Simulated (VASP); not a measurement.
# SrO (Fm-3m) in VASP: further runs

Runs on SrO. Level: LDA. Tasks: elastic constants.

All numbers are computed with VASP 6.6.1; they aren't measurements. Logs are shortened: lines on timing, memory, paths and dates and some standing lists are left out, and cuts for length are marked.

**1. The cell of the first run**

The structure is cubic, space group Fm-3m (No. 225). The conventional cell has a = 5.064 Å, b = 5.064 Å, c = 5.064 Å, α = 90.00°, β = 90.00°, γ = 90.00°. Within 3.3 Å of Sr (site symmetry m-3m) lie 6 O at 2.53 Å. O (site symmetry m-3m) has 6 Sr at 2.53 Å within 3.3 Å.

**2. Elastic constants, LDA**

File INCAR:

```
ALGO     = Normal         # electronic algorithm
EDIFF    = 1E-8           # SCF threshold, eV
ENCUT    = 600            # plane-wave cutoff, eV
IBRION   = 6              # ionic algorithm
ISIF     = 3              # what is computed and relaxed
ISMEAR   = 0              # smearing method
LASPH    = T              # aspherical terms in the spheres
LCHARG   = F              # write CHGCAR
LREAL    = F              # projectors in reciprocal space
LWAVE    = F              # write WAVECAR
NELM     = 80             # most SCF steps
NFREE    = 2            
NSW      = 1              # ionic steps
POTIM    = 0.015          # step
PREC     = Accurate       # precision mode
SIGMA    = 0.01           # smearing width, eV
```

File KPOINTS:

```
k-points
0
Gamma
  8 8 8
```

File POSCAR:

```
SrO
1.0
    0.0000000000      2.5321950016      2.5321950016
    2.5321950016      0.0000000000      2.5321950016
    2.5321950016      2.5321950016      0.0000000000
Sr O
1 1
Direct
    0.5000000000      0.5000000000      0.5000000000
    0.0000000000      0.0000000000      0.0000000000
```

Potentials or basis: VASP PAW LDA potentials, release 64 (Sr_sv, O).

Started as:

```
cat potpaw_LDA.64/Sr_sv/POTCAR potpaw_LDA.64/O/POTCAR > POTCAR
mpirun -np 1 vasp_std > vasp.out
```

OUTCAR:

```text
EDIFF = 1E-8
   ENCUT = 600
   IBRION = 6
   ISIF = 3
   ISMEAR = 0
   LASPH = T
   LREAL = F
   NELM = 80
   NFREE = 2
   NSW = 1
   POTIM = 0.015
   PREC = Accurate

 ion  position               nearest neighbor table
   1  0.500  0.500  0.500-   2 2.53   2 2.53   2 2.53   2 2.53   2 2.53   2 2.53
   2  0.000  0.000  0.000-   1 2.53   1 2.53   1 2.53   1 2.53   1 2.53   1 2.53

  LATTYP: Found a face centered cubic cell.
 ALAT       =     5.0643900032

  Lattice vectors:

 A1 = (   0.0000000000,   2.5321950016,   2.5321950016)
 A2 = (   2.5321950016,   0.0000000000,   2.5321950016)
 A3 = (   2.5321950016,   2.5321950016,   0.0000000000)

Analysis of symmetry for initial positions (statically):
=====================================================================
 Subroutine PRICEL returns:
 Original cell was already a primitive cell.

 Routine SETGRP: Setting up the symmetry group for a
 face centered cubic supercell.

 Subroutine GETGRP returns: Found 48 space group operations
 (whereof 48 operations were pure point group operations)
 out of a pool of 48 trial point group operations.

The static configuration has the point symmetry O_h .

Analysis of symmetry for dynamics (positions and initial velocities):
=====================================================================
 Subroutine PRICEL returns:
 Original cell was already a primitive cell.

 Routine SETGRP: Setting up the symmetry group for a
 face centered cubic supercell.

 Subroutine GETGRP returns: Found 48 space group operations
 (whereof 48 operations were pure point group operations)
 out of a pool of 48 trial point group operations.

The dynamic configuration has the point symmetry O_h .

 Subroutine INISYM returns: Found 48 space group operations
 (whereof 48 operations are pure point group operations),
 and found     1 'primitive' translations
[... 692 lines left out ...]
      2     -14.6140      2.00000
      3     -12.5099      2.00000
      4     -12.3151      2.00000
      5     -11.1265      2.00000
      6      -0.1091      2.00000
      7       0.6491      2.00000
      8       0.7530      2.00000
      9       7.9841      0.00000
     10       8.3531      0.00000
     11      11.2249      0.00000
     12      11.3206      0.00000

 [... further k-points ...]

------------------------ aborting loop because EDIFF is reached ----------------------------------------

  FORCE on cell =-STRESS in cart. coord.  units (eV):
  Direction    XX          YY          ZZ          XY          YZ          ZX
  --------------------------------------------------------------------------------------
  -------------------------------------------------------------------------------------
  Total        0.1533915      0.1468189      0.1468189     -0.0000000      0.0000000      0.0000000
  in kB        7.5681608      7.2438753      7.2438753     -0.0000000      0.0000000      0.0000000
  external PRESSURE =       7.3519705 kB  Pullay stress =       0.0000000 kB
[... 17 lines left out ...]
  FREE ENERGIE OF THE ION-ELECTRON SYSTEM (eV)
  ---------------------------------------------------
  free  energy   TOTEN  =       -13.3884834043 eV

  energy  without entropy=      -13.3884834043  energy(sigma->0) =      -13.38848340

 INTERNAL STRAIN TENSORS FROM STRAINED CELLS
 ============================================

 INTERNAL STRAIN TENSOR FOR ION    1 for displacements in x,y,z  (eV/Angst):
          X           Y           Z          XY          YZ          ZX
  --------------------------------------------------------------------------------
  x     0.00000     0.00000    -0.00000    -0.00000    -0.00000    -0.00000
  y    -0.00000    -0.00000     0.00000    -0.00000     0.00000     0.00000
  z    -0.00000    -0.00000    -0.00000    -0.00000     0.00000    -0.00000

 INTERNAL STRAIN TENSORS FROM DISPLACED ATOMS
 ============================================

 INTERNAL STRAIN TENSOR FOR ION    1 for displacements in x,y,z  (eV/Angst):
          X           Y           Z          XY          YZ          ZX
  --------------------------------------------------------------------------------
  x     0.00000     0.00000     0.00000     0.00000     0.00000     0.00000
  y     0.00000     0.00000     0.00000     0.00000     0.00000     0.00000
  z     0.00000     0.00000     0.00000     0.00000     0.00000     0.00000

 INTERNAL STRAIN TENSOR FOR ION    2 for displacements in x,y,z  (eV/Angst):
          X           Y           Z          XY          YZ          ZX
  --------------------------------------------------------------------------------
  x     0.00000     0.00000     0.00000     0.00000     0.00000     0.00000
  y     0.00000     0.00000     0.00000     0.00000     0.00000     0.00000
  z     0.00000     0.00000     0.00000     0.00000     0.00000     0.00000

 Eigenvectors and eigenvalues of the dynamical matrix
 ----------------------------------------------------

   1 f  =    6.711804 THz    42.171511 2PiTHz  223.881696 cm-1    27.757780 meV
             X         Y         Z           dx          dy          dz
      2.532195  2.532195  2.532195     0.354945   -0.169733   -0.000000
      0.000000  0.000000  0.000000    -0.829399    0.396614    0.000000
[... 21 lines left out ...]
   6 f/i=    0.003569 THz     0.022423 2PiTHz    0.119042 cm-1     0.014759 meV
             X         Y         Z           dx          dy          dz
      2.532195  2.532195  2.532195     0.052607    0.104464   -0.911880
      0.000000  0.000000  0.000000     0.022513    0.044706   -0.390243

--------------------------------------------------------------------------------------------------------

 ELASTIC MODULI CONTR FROM IONIC RELAXATION (kBar)
 Direction    XX          YY          ZZ          XY          YZ          ZX
 --------------------------------------------------------------------------------
 XX           0.0000      0.0000      0.0000      0.0000      0.0000      0.0000
 YY           0.0000      0.0000      0.0000      0.0000      0.0000      0.0000
 ZZ           0.0000      0.0000      0.0000      0.0000      0.0000      0.0000
 XY           0.0000      0.0000      0.0000      0.0000      0.0000      0.0000
 YZ           0.0000      0.0000      0.0000      0.0000      0.0000      0.0000
 ZX           0.0000      0.0000      0.0000      0.0000      0.0000      0.0000
 --------------------------------------------------------------------------------

 TOTAL ELASTIC MODULI (kBar)
 Direction    XX          YY          ZZ          XY          YZ          ZX
 --------------------------------------------------------------------------------
 XX        2177.9574    512.4382    512.4382     -0.0000     -0.0000      0.0000
 YY         512.4382   2177.9574    512.4382      0.0000      0.0000      0.0000
 ZZ         512.4382    512.4382   2177.9574     -0.0000      0.0000     -0.0000
 XY          -0.0000      0.0000     -0.0000    555.0430      0.0000      0.0000
 YZ          -0.0000      0.0000      0.0000      0.0000    555.0430      0.0000
 ZX           0.0000      0.0000     -0.0000      0.0000      0.0000    555.0430
 --------------------------------------------------------------------------------
```

OSZICAR:

```text
N       E                     dE             d eps       ncg     rms          rms(c)
DAV:   1     0.681859470090E+02    0.68186E+02   -0.89020E+03   696   0.142E+03
DAV:   2    -0.122929236312E+02   -0.80479E+02   -0.74247E+02   932   0.261E+02
DAV:   3    -0.155086556809E+02   -0.32157E+01   -0.32005E+01  1024   0.487E+01
DAV:   4    -0.155848279408E+02   -0.76172E-01   -0.76158E-01   912   0.486E+00
[... 195 lines left out ...]
DAV:   4    -0.133884892372E+02    0.57547E-05   -0.27940E-04  1704   0.146E-01    0.275E-02
DAV:   5    -0.133884853639E+02    0.38733E-05   -0.15451E-05  1688   0.366E-02    0.173E-02
DAV:   6    -0.133884834349E+02    0.19291E-05   -0.47840E-06  1664   0.252E-02    0.400E-03
DAV:   7    -0.133884834051E+02    0.29744E-07   -0.10210E-06  1676   0.929E-03    0.140E-03
DAV:   8    -0.133884834043E+02    0.85174E-09   -0.37341E-08  1596   0.200E-03
  17 F= -.13388483E+02 E0= -.13388483E+02  d E =-.713229E-13
```

stdout:

```text
POSCAR found type information on POSCAR SrO
 POSCAR found :  2 types and       2 ions
 scaLAPACK will be used
 LDA part: xc-table for (Slater(with rela. corr.)+CA(PZ))
 , standard interpolation
 POSCAR, INCAR and KPOINTS ok, starting setup
 FFT: planning ... GRIDC
 FFT: planning ... GRID_SOFT
 FFT: planning ... GRID
 WAVECAR not read
 entering main loop
 Found     2 degrees of freedom:
 Adding 6 more for cell shape distortion
 Finite differences POTIM= 0.01500 DOF=   8
 bond charge predicted
 Finite differences progress:
 bond charge predicted
 Finite differences progress:
 bond charge predicted
 Finite differences progress:
 bond charge predicted
 Finite differences progress:
 bond charge predicted
 Finite differences progress:
 bond charge predicted
 Finite differences progress:
 bond charge predicted
 Finite differences progress:
 bond charge predicted
 Finite differences progress:
 bond charge predicted
 Finite differences progress:
 bond charge predicted
 Finite differences progress:
 bond charge predicted
 Finite differences progress:
 bond charge predicted
 Finite differences progress:
 bond charge predicted
 Finite differences progress:
 bond charge predicted
 Finite differences progress:
 bond charge predicted
 Finite differences progress:
 bond charge predicted
 Finite differences progress:
```

It took 8.2 min on 1 thread of Intel Xeon 6975P-C, shared host; peak memory 0.27 GiB.

Results:

```yaml
Elastic_constants_C11_C12_C44: 219, 52, 56 GPa
Voigt_bulk_modulus: 107 GPa
Highest_phonon_frequency_at_Γ_LO-TO_splitting_left_out: 224 cm⁻¹
```

Phonon frequencies in cm⁻¹ (negative: imaginary):
```csv
q point,frequencies
"(0.000, 0.000, 0.000)",0 0 0 224 224 224
```

Elastic tensor in Voigt notation (GPa, in the Cartesian axes of the cell as first typed):
```
219  52  52   0   0   0
 52 219  52   0   0   0
 52  52 219   0   0   0
  0   0   0  56   0   0
  0   0   0   0  56   0
  0   0   0   0   0  56
```

Clamped-ion elastic tensor (GPa):
```
219  52  52   0   0   0
 52 219  52   0   0   0
 52  52 219   0   0   0
  0   0   0  56   0   0
  0   0   0   0  56   0
  0   0   0   0   0  56
```

Pressure term: the cell is under a pressure of 0.73 GPa, the mean of the first three numbers on the first "in kB" line of OUTCAR. That line isn't among those quoted here. With IBRION = 6, VASP's tables follow a convention in which the nine constants of the upper-left block (C11, C12, …, C33) lack the cell's pressure, while stability, moduli and sound speeds follow from the slopes of stress against strain, which include it. So 0.73 GPa was added to those nine, and the others, such as C44, are unchanged. That makes C11 219 GPa in place of 218. The table in the OUTCAR excerpt is as VASP printed it.

**3. Elastic constants, LDA**

File INCAR:

```
  PREC = Accurate
  ENCUT = 600
  EDIFF = 1E-8
  ISMEAR = 0
  SIGMA = 0.01
  LREAL = False
  LASPH = True
  NELM = 60
  ALGO = Normal
  ISIF = 3
  LWAVE = False
  LCHARG = False
  GGA = CA
  NBANDS = 15
  IBRION = 6
  NFREE = 2
  POTIM = 0.015
  NSW = 1
```

File KPOINTS:

```
Automatic mesh
0
Gamma
  8 8 8
```

POSCAR is that of step 2.

Potentials or basis: VASP PAW LDA potentials, release 64 (Sr_sv, O).

Started as:

```
cat potpaw_LDA.64/Sr_sv/POTCAR potpaw_LDA.64/O/POTCAR > POTCAR
mpirun -np 1 vasp_std > vasp.out
```

Run time: 11 min. Hardware: 1 thread of Intel Xeon 6975P-C, shared host; peak memory 0.28 GiB.

Results (log left out):

```
Elastic constants C11, C12, C44                         : 219, 52, 56 GPa
Voigt bulk modulus                                      : 107 GPa
Highest phonon frequency at Γ, LO-TO splitting left out : 224 cm⁻¹
```

Phonon frequencies in cm⁻¹ (negative: imaginary):
```
              q point        frequencies
(0.000, 0.000, 0.000)  0 0 0 224 224 224
```

Elastic tensor in Voigt notation (GPa, in the Cartesian axes of the cell as first typed):
```
219  52  52   0   0   0
 52 219  52   0   0   0
 52  52 219   0   0   0
  0   0   0  56   0   0
  0   0   0   0  56   0
  0   0   0   0   0  56
```

Clamped-ion elastic tensor (GPa):
```
219  52  52   0   0   0
 52 219  52   0   0   0
 52  52 219   0   0   0
  0   0   0  56   0   0
  0   0   0   0  56   0
  0   0   0   0   0  56
```

Pressure term: here the cell is under a pressure of 0.73 GPa, so 0.73 GPa was added to the nine constants of the upper-left block (C11, C12, …, C33). That makes C11 219 GPa in place of 218.
